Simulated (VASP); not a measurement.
Set up this calculation in VASP 6.6.1, as the native input.

```
Task                   : single point
Functional             : LDA
Potentials or basis    : VASP PAW LDA potentials, release 64 (Te, Mo_sv)
Cutoff                 : 500 eV
k mesh                 : 9 × 9 × 2
Occupations            : gaussian, width 0.05 eV
Spin                   : no spin polarisation
Dipole correction      : no
Further INCAR settings : ALGO = Normal; EDIFF = 1e-06; NBANDS = 20
```

The structure of Te2Mo lies in POSCAR:

```
Te2Mo
1.0
    3.3800000000      0.0000000000      0.0000000000
   -1.6900000000      2.9271658648      0.0000000000
    0.0000000000      0.0000000000     17.0829000000
Te Mo
2 1
Direct
    0.3333333333      0.6666666667      0.8975436080
    0.3333333333      0.6666666667      0.1024563920
    0.0000000000      0.0000000000      0.0000000000
```

One way to write it, as run:

INCAR

```
PREC = Accurate
ENCUT = 500
EDIFF = 1E-6
ISMEAR = 0
SIGMA = 0.05
LREAL = False
LASPH = True
NELM = 120
ALGO = Normal
ISIF = 2
LWAVE = False
LCHARG = False
GGA = CA
NBANDS = 20
GGA_COMPAT = False
```

KPOINTS

```
regular mesh
0
Gamma
  9 9 2
```

Potentials or basis: VASP PAW LDA potentials, release 64 (Te, Mo_sv).

Run with:

```sh
$ cat potpaw_LDA.64/Te/POTCAR potpaw_LDA.64/Mo_sv/POTCAR > POTCAR
$ mpirun -np 1 vasp_std > vasp.out
```

Results of the run:

```yaml
Largest_force: 1.371 eV/Å
Band_gap_on_the_k_mesh: 1.39 eV
```

Caveat: there is no dipole correction, which matters where the two faces differ; spin-orbit coupling is left out, which moves the levels of the heavy elements.

It took 110 s on 1 thread of Intel(R) Xeon(R) Processor (Emerald Rapids), on a shared host, peak memory 0.28 GiB.
